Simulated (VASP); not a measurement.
Sc3Al: single point with PBEsol

Sc3Al:

```
CELL_PARAMETERS angstrom
4.37479 0.00000 0.00000
0.00000 4.37479 0.00000
0.00000 0.00000 4.37479
ATOMIC_POSITIONS crystal
Sc 0.50000 0.00000 0.50000
Sc 0.00000 0.47714 0.50000
Sc 0.50000 0.52286 0.00000
Al 0.00000 0.00000 0.00000
```

This cell differs from its parent crystal: atoms displaced along a vibrational mode.

```yaml
Program: VASP 6.6.1
Task: single point
Functional: PBEsol
Potentials_or_basis: VASP PAW PBE potentials, release 64 (Sc_sv, Al)
Cutoff: 520 eV
k_mesh: 12 × 12 × 12
Occupations: gaussian, width 0.15 eV
Spin: no spin polarisation
Dipole_correction: no
Further_INCAR_settings: ALGO = Fast; EDIFF = 1e-07; NBANDS = 26
```

```yaml
Pressure: 0.2 GPa
Largest_force: 0.598 eV/Å
Band_gap_on_the_k_mesh: zero (bands 18 and 19 overlap by 1.35 eV)
```

Forces on the atoms (eV/Å):
```
Sc   0.000  0.000  0.000
Sc   0.000  0.598  0.000
Sc   0.000 -0.598  0.000
Al   0.000  0.000  0.000
```

Levels at points of the mesh, in eV from the Fermi level:
```csv
k point,band 16,band 17,band 18,band 19,band 20,band 21
"(0.00, 0.00, 0.00)",-1.05,-0.44,-0.43,-0.43,0.69,0.69
"(0.50, 0.00, 0.00)",-0.85,-0.82,0.05,0.23,0.91,0.95
"(0.00, 0.50, 0.00)",-0.81,-0.81,0.11,0.16,0.91,0.91
"(0.50, 0.50, 0.00)",-1.47,-0.99,0.22,0.46,0.48,1.11
"(0.50, 0.00, 0.50)",-1.47,-0.93,0.26,0.51,0.51,1.13
"(0.50, 0.50, 0.50)",-1.49,-1.10,-1.09,-1.09,0.51,1.45
```

It took 9.5 min on 1 thread of Intel(R) Xeon(R) Platinum 8375C CPU @ 2.90GHz (Ice Lake) (shared host), peak memory 0.47 GiB.

Caveat: the cell differs from its parent crystal (atoms displaced along a vibrational mode); the PAW data sets were made with another functional, which shifts forces and pressure a little.
